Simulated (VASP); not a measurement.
Wanted: the native input for a VASP 6.6.1 run.

- Task: single point
- Functional: LDA
- Potentials or basis: VASP PAW LDA potentials, release 64 (Cu)
- Cutoff: 520 eV
- k mesh: 24 × 24 × 24
- Occupations: gaussian, width 0.15 eV
- Spin: no spin polarisation
- Dipole correction: no
- Further INCAR settings: ALGO = Normal; EDIFF = 1e-06; NBANDS = 12

The structure of Cu lies in POSCAR:

```
Cu
1.0
   -1.4022945808      1.4022945808      1.2783317399
    1.4022945808     -1.4022945808      1.2783317399
    1.4022945808      1.4022945808     -1.2783317399
Cu
1
Direct
    0.0000000000      0.0000000000      0.0000000000
```

These files were run (other wordings do the same):

INCAR

```
SYSTEM = Cu
ALGO = Normal ; EDIFF = 1E-6
ENCUT = 520 ; GGA = CA
ISIF = 2 ; ISMEAR = 0
LASPH = .True. ; LCHARG = .False.
LREAL = .False. ; LWAVE = .False.
NBANDS = 12 ; NELM = 80
PREC = Accurate ; SIGMA = 0.15
```

KPOINTS

```
k-points
0
Gamma
  24 24 24
  0 0 0
```

Potentials or basis: VASP PAW LDA potentials, release 64 (Cu).

Command:

```sh
$ cat potpaw_LDA.64/Cu/POTCAR > POTCAR
$ mpirun -np 1 vasp_std > vasp.out
```

Results of the run:

```json
{
 "Pressure": "20.2 GPa",
 "Band gap on the k mesh": "zero (an odd number of electrons rules out a gap without spin polarisation)"
}
```

Caveat: the cell stands under pressure.

Wall time 73 s on 1 thread of AMD EPYC 7R13 Processor (Zen 3), with other jobs on the host, peak memory 0.19 GiB.
